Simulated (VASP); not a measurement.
# TiSi (Fm-3m) in VASP: further runs

The runs below take TiSi through single point, with PBE.

All numbers are computed with VASP 6.6.1; they aren't measurements. Logs are shortened: lines on timing, memory, paths and dates and some standing lists are left out, and cuts for length are marked.

## (1) The cell of the first run

It takes space group Fm-3m (No. 225, cubic). Conventional cell: a = 5.090 Å, b = 5.090 Å, c = 5.090 Å, α = 90.00°, β = 90.00°, γ = 90.00°. Ti (site symmetry m-3m) has 6 Si at 2.54 Å within 3.4 Å. Within 3.4 Å of Si (site symmetry m-3m) lie 6 Ti at 2.54 Å.

## (2) Single point, PBE

Contents of INCAR:

```
SYSTEM = TiSi
PREC = Accurate
ENCUT = 500
EDIFF = 1E-6
ISMEAR = 0
SIGMA = 0.1
LREAL = .FALSE.
LASPH = .TRUE.
NELM = 120
ALGO = Normal
ISIF = 2
LWAVE = .FALSE.
LCHARG = .FALSE.
GGA = PE
NBANDS = 15
GGA_COMPAT = .FALSE.
```

Contents of KPOINTS:

```
regular mesh
0
G
  6 6 6
  0 0 0
```

Contents of POSCAR:

```
TiSi
1.0
    0.0000000000      2.5449236150      2.5449236150
    2.5449236150      0.0000000000      2.5449236150
    2.5449236150      2.5449236150      0.0000000000
Ti Si
1 1
Direct
    0.0000000000      0.0000000000      0.0000000000
    0.5000000000      0.5000000000      0.5000000000
```

Potentials or basis: VASP PAW PBE potentials, release 64 (Ti_sv, Si).

Run with:

```sh
> cat potpaw_PBE.64/Ti_sv/POTCAR potpaw_PBE.64/Si/POTCAR > POTCAR
> mpirun -np 1 vasp_std > vasp.out
```

OUTCAR:

```text
SYSTEM = TiSi
   PREC = Accurate
   ENCUT = 500
   EDIFF = 1E-6
   ISMEAR = 0
   LREAL = .FALSE.
   LASPH = .TRUE.
   NELM = 120
   ISIF = 2
   GGA = PE

 ion  position               nearest neighbor table
   1  0.000  0.000  0.000-   2 2.54   2 2.54   2 2.54   2 2.54   2 2.54   2 2.54
   2  0.500  0.500  0.500-   1 2.54   1 2.54   1 2.54   1 2.54   1 2.54   1 2.54

  LATTYP: Found a face centered cubic cell.
 ALAT       =     5.0898472300

  Lattice vectors:

 A1 = (   0.0000000000,   2.5449236150,   2.5449236150)
 A2 = (   2.5449236150,   0.0000000000,   2.5449236150)
 A3 = (   2.5449236150,   2.5449236150,   0.0000000000)

Analysis of symmetry for initial positions (statically):
=====================================================================
 Subroutine PRICEL returns:
 Original cell was already a primitive cell.

 Routine SETGRP: Setting up the symmetry group for a
 face centered cubic supercell.

 Subroutine GETGRP returns: Found 48 space group operations
 (whereof 48 operations were pure point group operations)
 out of a pool of 48 trial point group operations.

The static configuration has the point symmetry O_h .

Analysis of symmetry for dynamics (positions and initial velocities):
=====================================================================
 Subroutine PRICEL returns:
 Original cell was already a primitive cell.

 Routine SETGRP: Setting up the symmetry group for a
 face centered cubic supercell.

 Subroutine GETGRP returns: Found 48 space group operations
 (whereof 48 operations were pure point group operations)
 out of a pool of 48 trial point group operations.

The dynamic configuration has the point symmetry O_h .

 Subroutine INISYM returns: Found 48 space group operations
 (whereof 48 operations are pure point group operations),
 and found     1 'primitive' translations

----------------------------------------------------------------------------------------

                                     Primitive cell

  volume of cell :      32.9651

  direct lattice vectors                    reciprocal lattice vectors
     0.000000000  2.544923615  2.544923615    -0.196469551  0.196469551  0.196469551
     2.544923615  0.000000000  2.544923615     0.196469551 -0.196469551  0.196469551
     2.544923615  2.544923615  0.000000000     0.196469551  0.196469551 -0.196469551

  length of vectors
     3.599065492  3.599065492  3.599065492     0.340295244  0.340295244  0.340295244

  position of ions in fractional coordinates (direct lattice)
     0.000000000  0.000000000  0.000000000
     0.500000000  0.500000000  0.500000000

  ion indices of the primitive-cell ions
   primitive index   ion index
                 1           1
                 2           2

----------------------------------------------------------------------------------------

 KPOINTS: regular mesh

Automatic generation of k-mesh.
 Grid dimensions read from file:
 generate k-points for:    6    6    6

 Generating k-lattice:

  Cartesian coordinates                     Fractional coordinates (reciprocal lattice)
    -0.032744925  0.032744925  0.032744925     0.166666667  0.000000000  0.000000000
     0.032744925 -0.032744925  0.032744925     0.000000000  0.166666667  0.000000000
     0.032744925  0.032744925 -0.032744925     0.000000000  0.000000000  0.166666667

  Length of vectors
     0.056715874  0.056715874  0.056715874

  Shift w.r.t. Gamma in fractional coordinates (k-lattice)
     0.000000000  0.000000000  0.000000000

 Subroutine IBZKPT returns following result:
 ===========================================

 Found     16 irreducible k-points:

 Following reciprocal coordinates:
            Coordinates               Weight
  0.000000  0.000000  0.000000      1.000000
  0.166667  0.000000  0.000000      8.000000
  0.333333  0.000000  0.000000      8.000000
  0.500000  0.000000  0.000000      4.000000
  0.166667  0.166667  0.000000      6.000000
  0.333333  0.166667  0.000000     24.000000
[... 8 lines left out ...]
 -0.333333  0.333333  0.166667     24.000000
 -0.333333  0.500000  0.166667     12.000000
   k-points           NKPTS =     16   k-points in BZ     NKDIM =     16   number of bands    NBANDS=     15
   number of dos      NEDOS =    301   number of ions     NIONS =      2
   total plane-waves  NPLWV =  21952
   dimension x,y,z NGX =    28 NGY =   28 NGZ =   28
   dimension x,y,z NGXF=    56 NGYF=   56 NGZF=   56
   ions per type =               1   1
   NGX,Y,Z   is equivalent  to a cutoff of  12.93, 12.93, 12.93 a.u.
   NGXF,Y,Z  is equivalent  to a cutoff of  25.87, 25.87, 25.87 a.u.
 SYSTEM =  TiSi
   PREC   = accura    normal or accurate (medium, high low for compatibility)
   ISTART =      0    job   : 0-new  1-cont  2-samecut
   ICHARG =      2    charge: 1-file 2-atom 10-const
   ISPIN  =      1    spin polarized calculation?
   LNONCOLLINEAR =      F non collinear calculations
   LSORBIT =      F    spin-orbit coupling
   LASPH  =      T    aspherical Exc in radial PAW
   ENCUT  =  500.0 eV  36.75 Ry    6.06 a.u.   6.56  6.56  6.56*2*pi/ulx,y,z
   NELM   =    120;   NELMIN=  2; NELMDL= -5     # of ELM steps
   EDIFF  = 0.1E-05   stopping-criterion for ELM
   LREAL  =      F    real-space projection
   EDIFFG = 0.1E-04   stopping-criterion for IOM
   NSW    =      0    number of steps for IOM
   IBRION =     -1    ionic relax: 0-MD 1-quasi-New 2-CG
   NFREE  =      0    steps in history (QN), initial steepest desc. (CG)
   ISIF   =      2    stress and relaxation
   ISYM   =      2    0-nonsym 1-usesym 2-fastsym
   POTIM  = 0.5000    time-step for ionic-motion
   TEBEG  =    0.0;   TEEND  =   0.0 temperature during run
   PSTRESS=    0.0 pullay stress
   NELECT =      16.0000    total number of electrons
   NUPDOWN=      -1.0000    fix difference up-down
   EMIN   =  10.00;   EMAX   =-10.00  energy-range for DOS
   EFERMI =   0.00;   METHOD = LEGACY
   ISMEAR =     0;   SIGMA  =   0.10  broadening in eV -4-tet -1-fermi 0-gaus
   EFERMI_NEDOS =   21; number of points for ismear=-14 and -15
   IALGO  =     38    algorithm
   IMIX   =      4    mixing-type and parameters
     AMIX     =   0.40;   BMIX     =  1.00
     AMIX_MAG =   1.60;   BMIX_MAG =  1.00
  volume/ion in A,a.u.               =      16.48       111.23
  Fermi-wavevector in a.u.,A,eV,Ry     =   1.286560  2.431246 22.520865  1.655237
  Thomas-Fermi vector in A             =   2.418627
   LORBIT       =      0    0 simple, 1 ext, 2 COOP (PROOUT), +10 PAW based schemes
   GGA     = PE    functional components
   LHFCALC =     F    Hartree Fock is set to
   AEXX    =    0.0000 exact exchange contribution
   IVDW    =     0    specifies the selected vdW correction
   LEPSILON=     F    determine dielectric tensor
   LRPA    =     F    only Hartree local field effects (RPA)
 non-spin polarized calculation
 Gauss-broadening in eV      SIGMA  =   0.10
  energy-cutoff  :      500.00
  volume of cell :       32.97
 maximum number of plane-waves:       869
 NGX is ok and might be reduce to    28
   NGX = 13   NGY = 13   NGZ = 13

 number of electron      15.9999996 magnetization

 Free energy of the ion-electron system (eV)
  ---------------------------------------------------
  ext. energy  EPLUGINS =         0.00000000
  ---------------------------------------------------
  free energy    TOTEN  =       -14.13242416 eV

  energy without entropy =      -14.12770781  energy(sigma->0) =      -14.13006598

 E-fermi :   8.2547     XC(G=0): -11.1099

 val. band max:        8.1410566027   @ k =   0.1667   0.1667   0.0000
 cond. band min:       8.2609132928   @ k =   0.3333   0.3333   0.0000
 fundamental gap:      0.1198566900
 Fermi energy:         8.2546864936

 k-point     1 :       0.0000    0.0000    0.0000
  band No.  band energies     occupation
      1     -48.5869      2.00000
      2     -24.8300      2.00000
      3     -24.8300      2.00000
      4     -24.8300      2.00000
      5      -1.9431      2.00000
      6       8.2807      0.71296
      7       8.2807      0.71295
      8       8.2807      0.71291
      9       8.6060      0.00000
     10       8.6060      0.00000
     11      11.5548      0.00000
     12      11.5548      0.00000
     13      11.5548      0.00000
     14      18.1750      0.00000
     15      18.7144      0.00000

 k-point     2 :       0.1667    0.0000    0.0000
  band No.  band energies     occupation
      1     -48.5847      2.00000
      2     -24.8546      2.00000
      3     -24.8332      2.00000
      4     -24.8332      2.00000
      5      -1.4643      2.00000
      6       7.3080      2.00000
      7       7.7766      2.00000
      8       7.7766      2.00000
      9       8.6783      0.00000
     10       8.6783      0.00000
     11      10.9294      0.00000
     12      12.6553      0.00000
     13      12.6553      0.00000
     14      16.9050      0.00000
     15      19.0435      0.00000

 k-point     3 :       0.3333    0.0000    0.0000
  band No.  band energies     occupation
      1     -48.5802      2.00000
      2     -24.9036      2.00000
      3     -24.8395      2.00000
      4     -24.8395      2.00000
      5      -0.1348      2.00000
      6       4.9922      2.00000
      7       6.8669      2.00000
      8       6.8669      2.00000
      9       9.4627      0.00000
     10       9.4627      0.00000
     11      10.6221      0.00000
     12      14.3366      0.00000
     13      14.3366      0.00000
     14      14.7635      0.00000
     15      17.1090      0.00000
[... 199 lines left out ...]
 k-point    15 :      -0.3333    0.3333    0.1667
  band No.  band energies     occupation
      1     -48.5759      2.00000
      2     -24.9042      2.00000
      3     -24.8789      2.00000
      4     -24.8569      2.00000
      5       1.4013      2.00000
      6       4.4511      2.00000
      7       5.5982      2.00000
      8       6.6876      2.00000
      9       9.7697      0.00000
     10       9.9848      0.00000
     11      10.3864      0.00000
     12      11.6097      0.00000
     13      12.0348      0.00000
     14      16.5668      0.00000
     15      17.7231      0.00000

 k-point    16 :      -0.3333    0.5000    0.1667
  band No.  band energies     occupation
      1     -48.5752      2.00000
      2     -24.9039      2.00000
      3     -24.8780      2.00000
      4     -24.8665      2.00000
      5       1.3479      2.00000
      6       4.9821      2.00000
      7       5.7776      2.00000
      8       6.6576      2.00000
      9       9.6812      0.00000
     10      10.2582      0.00000
     11      10.3734      0.00000
     12      10.3764      0.00000
     13      11.3736      0.00000
     14      16.5756      0.00000
     15      17.3344      0.00000

------------------------ aborting loop because EDIFF is reached ----------------------------------------

  FORCE on cell =-STRESS in cart. coord.  units (eV):
  Direction    XX          YY          ZZ          XY          YZ          ZX
  --------------------------------------------------------------------------------------
  -------------------------------------------------------------------------------------
  Total        0.0430471      0.0430471      0.0430471      0.0000000     -0.0000000      0.0000000
  in kB        2.0921848      2.0921848      2.0921848      0.0000000     -0.0000000      0.0000000
  external PRESSURE =       2.0921848 kB  Pullay stress =       0.0000000 kB

 VOLUME and BASIS-vectors are now :
 -----------------------------------------------------------------------------
  energy-cutoff  :      500.00
  volume of cell :       32.97
      direct lattice vectors                 reciprocal lattice vectors
     0.000000000  2.544923615  2.544923615    -0.196469551  0.196469551  0.196469551
     2.544923615  0.000000000  2.544923615     0.196469551 -0.196469551  0.196469551
     2.544923615  2.544923615  0.000000000     0.196469551  0.196469551 -0.196469551

 POSITION                                       TOTAL-FORCE (eV/Angst)
 -----------------------------------------------------------------------------------
      0.00000      0.00000      0.00000         0.000000      0.000000      0.000000
      2.54492      2.54492      2.54492         0.000000     -0.000000     -0.000000
 -----------------------------------------------------------------------------------
    total drift:                               -0.000000      0.000000      0.000000

  FREE ENERGIE OF THE ION-ELECTRON SYSTEM (eV)
  ---------------------------------------------------
  free  energy   TOTEN  =       -14.1324241587 eV

  energy  without entropy=      -14.1277078081  energy(sigma->0) =      -14.13006598
```

Wall time 9 s (1 thread of Intel Xeon Platinum 8375C at 2.90GHz (Ice Lake), shared host); peak memory 0.15 GiB.

Results:

```yaml
Free_energy: -14.1324 eV
Pressure: 0.2 GPa
Band_gap_on_the_k_mesh: zero (band 8 reaches 8.63 eV, above the bottom of band 9 at 8.14 eV)
```

## (3) Single point, PBE

This run uses another cell than the first one, of 16.15 Å³/atom, 0.980 times its volume.

Contents of INCAR:

```
SYSTEM = TiSi
PREC = Accurate ; ENCUT = 500
EDIFF = 1E-6 ; ISMEAR = 0
SIGMA = 0.1 ; LREAL = .False.
LASPH = .True. ; NELM = 120
ALGO = Normal ; ISIF = 2
LWAVE = .False. ; LCHARG = .False.
GGA = PE ; NBANDS = 15
GGA_COMPAT = .False.
```

Contents of KPOINTS:

```
Automatic mesh
0
Gamma
  6 6 6
  0 0 0
```

Contents of POSCAR:

```
TiSi
1.0
    0.0000000000      2.5278430761      2.5278430761
    2.5278430761      0.0000000000      2.5278430761
    2.5278430761      2.5278430761      0.0000000000
Ti Si
1 1
Direct
    0.0000000000      0.0000000000      0.0000000000
    0.5000000000      0.5000000000      0.5000000000
```

Potentials or basis: VASP PAW PBE potentials, release 64 (Ti_sv, Si).

Run with:

```sh
> cat potpaw_PBE.64/Ti_sv/POTCAR potpaw_PBE.64/Si/POTCAR > POTCAR
> mpirun -np 1 vasp_std > vasp.out
```

Wall time 8.8 s (1 thread of Intel Xeon Platinum 8375C at 2.90GHz (Ice Lake), shared host); peak memory 0.15 GiB.

The run converged. Its results:

```yaml
Free_energy: -14.1269 eV
Pressure: 2.6 GPa
Band_gap_on_the_k_mesh: zero (band 8 reaches 8.88 eV, above the bottom of band 9 at 8.36 eV)
```

Levels at points of the mesh, in eV from the Fermi level:
```tsv
k point	band 6	band 7	band 8	band 9	band 10	band 11
(0.00, 0.00, 0.00)	0.01	0.01	0.01	0.35	0.35	3.38
(0.50, 0.00, 0.00)	-5.12	-1.76	-1.76	1.77	1.77	2.58
(0.50, 0.50, 0.00)	-3.57	-1.70	0.40	0.40	1.09	2.18
```

## (4) Single point, PBE

Contents of INCAR:

```
  PREC = Accurate
  ENCUT = 500
  EDIFF = 1E-6
  ISMEAR = 0
  SIGMA = 0.1
  LREAL = F
  LASPH = T
  NELM = 120
  ALGO = Normal
  ISIF = 2
  LWAVE = F
  LCHARG = F
  GGA = PE
  NBANDS = 15
  GGA_COMPAT = F
```

Contents of KPOINTS:

```
Automatic mesh
0
Gamma
  6 6 6
```

Contents of POSCAR:

```
TiSi
1.0
    0.0000000000      2.5449236150      2.5449236150
    2.5449236150      0.0000000000      2.5449236150
    2.5449236150      2.5449236150      0.0000000000
Ti Si
1 1
Direct
    0.0000000000      0.0000000000      0.0000000000
    0.5000000000      0.5000000000      0.5000000000
```

Run with:

```sh
> cat potpaw_PBE.64/Ti_sv/POTCAR potpaw_PBE.64/Si/POTCAR > POTCAR
> mpirun -np 1 vasp_std > vasp.out
```

Wall time 8.4 s (1 thread of Intel Xeon Platinum 8375C at 2.90GHz (Ice Lake), shared host); peak memory 0.15 GiB.

Results (log left out):

* Free energy: -14.1324 eV
* Pressure: 0.2 GPa
* Band gap on the k mesh: zero (band 8 reaches 8.63 eV, above the bottom of band 9 at 8.14 eV)

Levels at points of the mesh, in eV from the Fermi level:
```tsv
k point	band 6	band 7	band 8	band 9	band 10	band 11
(0.00, 0.00, 0.00)	0.03	0.03	0.03	0.35	0.35	3.30
(0.50, 0.00, 0.00)	-5.04	-1.73	-1.73	1.73	1.73	2.50
(0.50, 0.50, 0.00)	-3.52	-1.63	0.37	0.37	1.06	2.12
```

(Continued in part 2 of 2.)
